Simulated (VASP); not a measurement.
Crystal: Ga2O3.

```
Ga O
1.0
     5.98233   -1.48755    0.00000
     5.98233    1.48755    0.00000
    -1.35770    0.00000    5.51508
Ga O
4 6
Direct
  0.09118 0.09118 0.79531
  0.90882 0.90882 0.20469
  0.65951 0.65951 0.31274
  0.34049 0.34049 0.68726
  0.16895 0.16895 0.10843
  0.83105 0.83105 0.89157
  0.17220 0.17220 0.56031
  0.82780 0.82780 0.43969
  0.49671 0.49671 0.25370
  0.50329 0.50329 0.74630
```

| Property | Result |
| --- | --- |
| Program | VASP 6.6.1 |
| Task | relaxation of the atoms |
| Functional | PBE |
| Potentials or basis | VASP PAW PBE potentials, release 64 (Ga_d, O) |
| Cutoff | 520 eV |
| k mesh | 10 × 10 × 6 |
| Occupations | fermi-dirac, width 0.02 eV |
| Spin | no spin polarisation |

At the start: pressure 24.5 GPa; volume 9.82 Å³/atom.

Question: Where does the relaxation end?

Answer: Over 10 steps the energy falls by 4.4 meV/atom at a fixed cell; space group C2/m (No. 12, to 0.1 Å) before and after.

The path:
| step | energy change (eV) | largest force (eV/Å) | pressure (GPa) |
| --- | --- | --- | --- |
| 1 | 0.0000 | 0.4019 | 24.49 |
| 2 | -0.0174 | 0.2930 | 23.73 |
| 3 | -0.0178 | 0.2720 | 23.60 |
| 4 | -0.0309 | 0.1647 | 23.09 |
| 5 | -0.0337 | 0.2084 | 22.73 |
| 6 | -0.0386 | 0.1658 | 22.44 |
| 7 | -0.0387 | 0.1600 | 22.45 |
| 8 | -0.0416 | 0.1139 | 22.35 |
| 9 | -0.0422 | 0.1244 | 22.27 |
| 10 | -0.0438 | 0.0157 | 22.18 |

Final structure:
```
Ga O
1.0
     5.98233   -1.48755    0.00000
     5.98233    1.48755    0.00000
    -1.35770    0.00000    5.51508
Ga O
4 6
Cartesian
  0.0296 0.0000 4.3948
  10.5774 0.0000 1.1203
  7.4779 0.0000 1.7175
  3.1291 0.0000 3.7975
  1.9628 0.0000 0.5967
  8.6442 0.0000 4.9183
  1.2817 0.0000 3.0602
  9.3253 0.0000 2.4549
  5.6118 0.0000 1.3724
  4.9952 0.0000 4.1427
```

Run time: the PBE relaxation behind this (10 atoms in its input) took 28 min of wall time on 4 MPI ranks of AMD EPYC 9R45 (Zen 5). The command was `mpirun -np 4 vasp_std > vasp.out`. The host was shared with other jobs.
